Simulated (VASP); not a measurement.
**CuB3: single point with PBE**

Crystal: CuB3.

```
CELL_PARAMETERS angstrom
4.05644 0.00000 0.00000
0.00000 4.05644 0.00000
0.00000 0.00000 4.05644
ATOMIC_POSITIONS crystal
Cu 0.00000 0.00000 0.00000
Cu 0.50000 0.50000 0.50000
B 0.00000 0.50000 0.25000
B 0.00000 0.50000 0.75000
B 0.25000 0.00000 0.50000
B 0.75000 0.00000 0.50000
B 0.50000 0.75000 0.00000
B 0.50000 0.25000 0.00000
```

* Program: VASP 6.6.1
* Task: single point
* Functional: PBE
* Potentials or basis: VASP PAW PBE potentials, release 64 (Cu, B)
* Cutoff: 600 eV
* k mesh: 4 × 4 × 4
* Occupations: gaussian, width 0.1 eV
* Spin: no spin polarisation
* Dipole correction: no
* Further INCAR settings: ALGO = Normal; EDIFF = 1e-06; NBANDS = 30

```
Pressure               : -12.2 GPa
Band gap on the k mesh : zero (bands 20 and 21 overlap by 4.72 eV)
```

Levels at points of the mesh, in eV from the Fermi level:
```tsv
k point	band 17	band 18	band 19	band 20	band 21	band 22	band 23	band 24
(0.00, 0.00, 0.00)	-2.81	-0.77	-0.77	0.75	0.75	0.75	1.26	1.26
(0.50, 0.00, 0.00)	-3.02	-3.02	-2.44	-2.44	1.82	1.82	2.74	2.74
(0.50, 0.50, 0.00)	-3.38	-3.38	-1.02	-0.51	-0.51	0.31	2.69	3.61
(0.50, 0.50, 0.50)	-4.39	-4.39	3.64	3.64	3.64	3.64	3.64	3.64
```

It took 27 s on 1 thread of Intel(R) Xeon(R) Processor (Emerald Rapids) (shared host), peak memory 0.18 GiB.

Caveat: the k points lie up to 0.39 Å⁻¹ apart, too coarse for converged energies and pressures of a metal.
